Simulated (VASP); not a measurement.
# Co (P6_3/mmc) in VASP: further runs, part 2 of 2

VASP 6.6.1. The steps go on from the part before.

## (3) Single point, PBE

Contents of INCAR:

```
  PREC = Accurate
  ENCUT = 520
  EDIFF = 1E-7
  ISMEAR = -1
  SIGMA = 0.1
  LREAL = F
  LASPH = T
  NELM = 100
  ALGO = Normal
  ISIF = 2
  LWAVE = F
  LCHARG = F
  GGA = PE
  NBANDS = 16
```

Contents of KPOINTS:

```
regular mesh
0
Gamma
  15 15 8
```

Contents of POSCAR:

```
Co
1.0
    2.4583936733      0.0000000000      0.0000000000
   -1.2291968366      2.1290313736      0.0000000000
    0.0000000000      0.0000000000      3.9606917934
Co
2
Direct
    0.3333333333      0.6666666667      0.2500000000
    0.6666666667      0.3333333333      0.7500000000
```

Potentials or basis: VASP PAW PBE potentials, release 64 (Co).

On the command line:

```
> cat potpaw_PBE.64/Co/POTCAR > POTCAR
> mpirun -np 1 vasp_std > vasp.out
```

OUTCAR:

```text
PREC = Accurate
   ENCUT = 520
   EDIFF = 1E-7
   ISMEAR = -1
   LREAL = F
   LASPH = T
   NELM = 100
   ISIF = 2
   GGA = PE

 ion  position               nearest neighbor table
   1  0.333  0.667  0.250-   2 2.44   2 2.44   2 2.44   2 2.44   2 2.44   2 2.44
   2  0.667  0.333  0.750-   1 2.44   1 2.44   1 2.44   1 2.44   1 2.44   1 2.44

  LATTYP: Found a hexagonal cell.
 ALAT       =     2.4583936733
 C/A-ratio  =     1.6110893208

  Lattice vectors:

 A1 = (   2.4583936733,   0.0000000000,   0.0000000000)
 A2 = (  -1.2291968366,   2.1290313736,   0.0000000000)
 A3 = (   0.0000000000,   0.0000000000,   3.9606917934)

Analysis of symmetry for initial positions (statically):
=====================================================================
 Subroutine PRICEL returns:
 Original cell was already a primitive cell.

 Routine SETGRP: Setting up the symmetry group for a
 hexagonal supercell.

 Subroutine GETGRP returns: Found 24 space group operations
 (whereof 12 operations were pure point group operations)
 out of a pool of 24 trial point group operations.

The static configuration has the point symmetry D_3d.
 The point group associated with its full space group is D_6h.

Analysis of symmetry for dynamics (positions and initial velocities):
=====================================================================
 Subroutine PRICEL returns:
 Original cell was already a primitive cell.

 Routine SETGRP: Setting up the symmetry group for a
 hexagonal supercell.

 Subroutine GETGRP returns: Found 24 space group operations
 (whereof 12 operations were pure point group operations)
 out of a pool of 24 trial point group operations.

The dynamic configuration has the point symmetry D_3d.
 The point group associated with its full space group is D_6h.

[... 106 lines left out ...]
   POTIM  = 0.5000    time-step for ionic-motion
   TEBEG  =    0.0;   TEEND  =   0.0 temperature during run
   PSTRESS=    0.0 pullay stress
   NELECT =      18.0000    total number of electrons
   NUPDOWN=      -1.0000    fix difference up-down
   EMIN   =  10.00;   EMAX   =-10.00  energy-range for DOS
   EFERMI =   0.00;   METHOD = LEGACY
   ISMEAR =    -1;   SIGMA  =   0.10  broadening in eV -4-tet -1-fermi 0-gaus
   EFERMI_NEDOS =   21; number of points for ismear=-14 and -15
   IALGO  =     38    algorithm
   IMIX   =      4    mixing-type and parameters
     AMIX     =   0.40;   BMIX     =  1.00
     AMIX_MAG =   1.60;   BMIX_MAG =  1.00
  volume/ion in A,a.u.               =      10.37        69.95
  Fermi-wavevector in a.u.,A,eV,Ry     =   1.561819  2.951411 33.188418  2.439280
  Thomas-Fermi vector in A             =   2.664829
   LORBIT       =      0    0 simple, 1 ext, 2 COOP (PROOUT), +10 PAW based schemes
   GGA     = PE    functional components
   LHFCALC =     F    Hartree Fock is set to
   AEXX    =    0.0000 exact exchange contribution
   IVDW    =     0    specifies the selected vdW correction
   LEPSILON=     F    determine dielectric tensor
   LRPA    =     F    only Hartree local field effects (RPA)
 non-spin polarized calculation
  energy-cutoff  :      520.00
  volume of cell :       20.73
 maximum number of plane-waves:       578
   NGX =  9   NGY =  9   NGZ = 15

 number of electron      17.9999975 magnetization

 Free energy of the ion-electron system (eV)
  ---------------------------------------------------
  ext. energy  EPLUGINS =         0.00000000
  ---------------------------------------------------
  free energy    TOTEN  =       -13.73129289 eV

  energy without entropy =      -13.55267435  energy(sigma->0) =      -13.64198362

 E-fermi :  10.8500     XC(G=0): -13.6925

 val. band max:       10.8496558541   @ k =   0.4000   0.2000   0.0000
 cond. band min:      10.8504356994   @ k =   0.2000   0.2000   0.1250
 fundamental gap:      0.0007798453
 Fermi energy:        10.8500385052

 k-point     1 :       0.0000    0.0000    0.0000
  band No.  band energies     occupation
      1       1.7300      2.00000
      2       5.9910      2.00000
      3       8.9595      2.00000
      4       8.9806      2.00000
      5       8.9806      2.00000
      6       9.3453      2.00000
[... 433 lines left out ...]
      3       7.0123      2.00000
      4       7.9531      2.00000
      5       8.6075      2.00000
      6       8.8430      2.00000
[... 8 lines left out ...]
     15      22.8598      0.00000
     16      24.8232      0.00000

 [... further k-points ...]
[... 5 lines left out ...]
  --------------------------------------------------------------------------------------
  -------------------------------------------------------------------------------------
  Total       -0.1034986     -0.1034986     -0.1229367     -0.0000000     -0.0000000      0.0000000
  in kB       -7.9990877     -7.9990877     -9.5013991     -0.0000000     -0.0000000      0.0000000
  external PRESSURE =      -8.4998582 kB  Pullay stress =       0.0000000 kB

 VOLUME and BASIS-vectors are now :
 -----------------------------------------------------------------------------
  energy-cutoff  :      520.00
  volume of cell :       20.73
      direct lattice vectors                 reciprocal lattice vectors
     2.458393673  0.000000000  0.000000000     0.406769677  0.234848582  0.000000000
    -1.229196837  2.129031374  0.000000000     0.000000000  0.469697165  0.000000000
     0.000000000  0.000000000  3.960691793     0.000000000  0.000000000  0.252481145

 POSITION                                       TOTAL-FORCE (eV/Angst)
 -----------------------------------------------------------------------------------
     -0.00000      1.41935      0.99017         0.000000     -0.000000      0.000000
      1.22920      0.70968      2.97052         0.000000      0.000000      0.000000
 -----------------------------------------------------------------------------------
    total drift:                               -0.000000     -0.000000     -0.000000

  FREE ENERGIE OF THE ION-ELECTRON SYSTEM (eV)
  ---------------------------------------------------
  free  energy   TOTEN  =       -13.7312928904 eV

  energy  without entropy=      -13.5526743472  energy(sigma->0) =      -13.64198362
```

OSZICAR:

```text
N       E                     dE             d eps       ncg     rms          rms(c)
DAV:   1     0.760823720272E+02    0.76082E+02   -0.83960E+03  4384   0.155E+03
DAV:   2    -0.140192785464E+02   -0.90102E+02   -0.82625E+02  4368   0.239E+02
DAV:   3    -0.162532813058E+02   -0.22340E+01   -0.21824E+01  5376   0.523E+01
DAV:   4    -0.162893264135E+02   -0.36045E-01   -0.36034E-01  6024   0.506E+00
DAV:   5    -0.162895899354E+02   -0.26352E-03   -0.26352E-03  5440   0.425E-01    0.149E+01
DAV:   6    -0.141669213334E+02    0.21227E+01   -0.11135E+01  4608   0.714E+01    0.505E+00
DAV:   7    -0.137723153951E+02    0.39461E+00   -0.15928E+00  5048   0.252E+01    0.192E+00
DAV:   8    -0.137371319511E+02    0.35183E-01   -0.19474E-02  6888   0.243E+00    0.630E-01
DAV:   9    -0.137312721709E+02    0.58598E-02   -0.12242E-03  6496   0.434E-01    0.668E-02
DAV:  10    -0.137312905039E+02   -0.18333E-04   -0.78262E-05  5056   0.111E-01    0.356E-02
DAV:  11    -0.137312913952E+02   -0.89133E-06   -0.27358E-06  7288   0.264E-02    0.810E-03
DAV:  12    -0.137312926135E+02   -0.12183E-05   -0.25880E-07  4632   0.792E-03    0.245E-03
DAV:  13    -0.137312928144E+02   -0.20087E-06   -0.78722E-09  2680   0.107E-03    0.183E-04
DAV:  14    -0.137312928904E+02   -0.76045E-07   -0.23560E-09  2456   0.524E-04
   1 F= -.13731293E+02 E0= -.13641984E+02  d E =-.178619E+00
```

Wall time 58 s (1 thread of Intel Xeon 8259CL, shared host); peak memory 0.16 GiB.

Results:

```
Free energy            : -13.7313 eV
Pressure               : -0.8 GPa
Band gap on the k mesh : zero (band 9 reaches 11.23 eV, above the bottom of band 10 at 9.68 eV)
```

Levels at points of the mesh, in eV from the Fermi level:
```tsv
k point	band 7	band 8	band 9	band 10	band 11	band 12
(0.00, 0.00, 0.00)	-1.50	-1.13	-1.13	-0.03	0.11	0.11
(0.00, 0.00, 0.50)	-1.95	-1.95	-0.23	-0.23	-0.23	-0.23
```

Caveat: the run has no spin polarisation. Spin polarisation is off, so any magnetic state and its effect on volume and gap are missing.

## (4) Single point, PBE

Contents of INCAR:

```
SYSTEM = Co
  PREC = Accurate
  ENCUT = 520
  EDIFF = 1E-6
  ISMEAR = -1
  SIGMA = 0.1
  LREAL = .False.
  LASPH = .True.
  NELM = 80
  ALGO = Normal
  ISIF = 2
  LWAVE = .False.
  LCHARG = .False.
  GGA = PE
  NBANDS = 16
```

Contents of KPOINTS:

```
Automatic mesh
0
Gamma
  15 15 8
  0 0 0
```

POSCAR is that of step 3.

On the command line:

```
> cat potpaw_PBE.64/Co/POTCAR > POTCAR
> mpirun -np 1 vasp_std > vasp.out
```

It took 56 s on 1 thread of Intel Xeon 8259CL, shared host; peak memory 0.16 GiB.

The run converged. Its results:

```
Free energy            : -13.7313 eV
Pressure               : -0.6 GPa
Band gap on the k mesh : zero (band 9 reaches 11.23 eV, above the bottom of band 10 at 9.68 eV)
```

Stress tensor (GPa, compression positive):
```
-0.51  0.00  0.00
 0.00 -0.51  0.00
 0.00  0.00 -0.67
```

Levels at points of the mesh, in eV from the Fermi level:
```
           k point  band 7  band 8  band 9  band 10  band 11  band 12
(0.00, 0.00, 0.00)   -1.50   -1.13   -1.13    -0.03     0.11     0.11
(0.00, 0.00, 0.50)   -1.95   -1.95   -0.23    -0.23    -0.23    -0.23
```

Caveat: the run has no spin polarisation. Spin polarisation is off, so any magnetic state and its effect on volume and gap are missing.
